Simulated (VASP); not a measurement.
# TeWSe: single point with PBEsol+D3(BJ)

System: TeWSe, a slab with vacuum.

```
Se W Te
1.0
     3.29244    0.00000    0.00000
    -1.64622    2.85134    0.00000
     0.00000    0.00000   25.04000
Se W Te
1 1 1
Direct
  0.33333 0.66667 0.55302
  0.00000 0.00000 0.61867
  0.33333 0.66667 0.69458
```

```json
{"Program": "VASP 6.6.1", "Task": "single point", "Functional": "PBEsol", "Dispersion": "D3(BJ)", "Potentials or basis": "VASP PAW PBE potentials, release 64 (Se, W_sv, Te)", "Cutoff": "400 eV", "k mesh": "12 × 12 × 1", "Occupations": "gaussian, width 0.04 eV", "Spin": "no spin polarisation"}
```

The largest force is 0.142 eV/Å and the band gap on the k mesh is 1.46 eV (least direct gap 1.83 eV). The dispersion energy per atom is -0.337 eV.

Forces in eV/Å, atoms in the order of the input:
```
Se   0.000  0.000 -0.142
W    0.000  0.000  0.069
Te   0.000  0.000  0.073
```

Levels at points of the mesh, in eV from the valence-band top:
```tsv
k point	band 9	band 10	band 11	band 12	band 13	band 14	band 15	band 16	band 17	band 18
(0.00, 0.00, 0.00)	-1.98	-1.98	-0.54	-0.54	-0.51	3.27	3.27	3.96	4.26	4.26
(0.50, 0.00, 0.00)	-3.96	-2.63	-2.16	-0.97	-0.19	2.36	2.64	3.68	4.39	4.53
```

Run time: 3.6 min on 1 thread of Intel Xeon 8259CL, on a shared host, peak memory 0.34 GiB.

Caveat: the PAW data sets were made with another functional, which shifts forces and pressure a little; spin-orbit coupling is left out, which moves the levels of the heavy elements.
